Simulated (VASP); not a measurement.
Set up this calculation in VASP 6.6.1, as the native input.

- Task: relaxation of cell and atoms
- Functional: LDA
- Potentials or basis: VASP PAW LDA potentials, release 64 (Li_sv)
- Cutoff: 600 eV
- k mesh: 8 × 8 × 12
- Occupations: fermi-dirac, width 0.08 eV
- Spin: no spin polarisation
- Target pressure: 5.6 GPa
- Dipole correction: no
- Further INCAR settings: ALGO = Normal; EDIFF = 1e-06; IBRION = 2; EDIFFG = -0.005; NSW = 60; ISIF = 3

The structure of Li lies in POSCAR:

```
Li
1.0
    4.3574790121      0.0000000000      0.0000000000
   -2.1787395061      3.7736875210      0.0000000000
    0.0000000000      0.0000000000      2.7016369875
Li
3
Direct
    0.0000000000      0.0000000000      0.0000000000
    0.3333333333      0.6666666667      0.5000000000
    0.6666666667      0.3333333333      0.5000000000
```

This isn't the form of Li at room conditions, which is bcc.

These files were run (other wordings do the same):

INCAR

```
ALGO = Normal
EDIFF = 1E-6
EDIFFG = -0.005
ENCUT = 600
GGA = CA
IBRION = 2
ISIF = 3
ISMEAR = -1
LASPH = True
LCHARG = False
LREAL = False
LWAVE = False
NELM = 80
NSW = 60
PREC = Accurate
PSTRESS = 56.0
SIGMA = 0.08
```

KPOINTS

```
k-points
0
Gamma
  8 8 12
```

Potentials or basis: VASP PAW LDA potentials, release 64 (Li_sv).

Command:

```sh
$ cat potpaw_LDA.64/Li_sv/POTCAR > POTCAR
$ mpirun -np 1 vasp_std > vasp.out
```

Results of the run:

```
Relaxed volume                                             : 14.73 Å³/atom
Relaxed cell                                               : a = 4.442 Å, b = 4.442 Å, c = 2.586 Å, α = 90.00°, β = 90.00°, γ = 120.00°
Space group after relaxing (to 0.1 Å)                      : P6/mmm (No. 191)
Energy change on relaxing (the run minimises the enthalpy) : -2.7 meV/atom
Ionic steps                                                : 6
Pressure after relaxing                                    : 5.6 GPa
Band gap on the k mesh                                     : zero (an odd number of electrons rules out a gap without spin polarisation)
```

Caveat: the cutoff is under 1.25 times the usual one of these potentials, so pressure, stress and relaxed cells hold a basis-set (Pulay) error; the cell is relaxed towards a set pressure, so the run minimises the enthalpy, not the energy.

Run time: 28 s on 1 thread of Intel(R) Xeon(R) 6975P-C (Granite Rapids), on a shared host, peak memory 0.15 GiB.
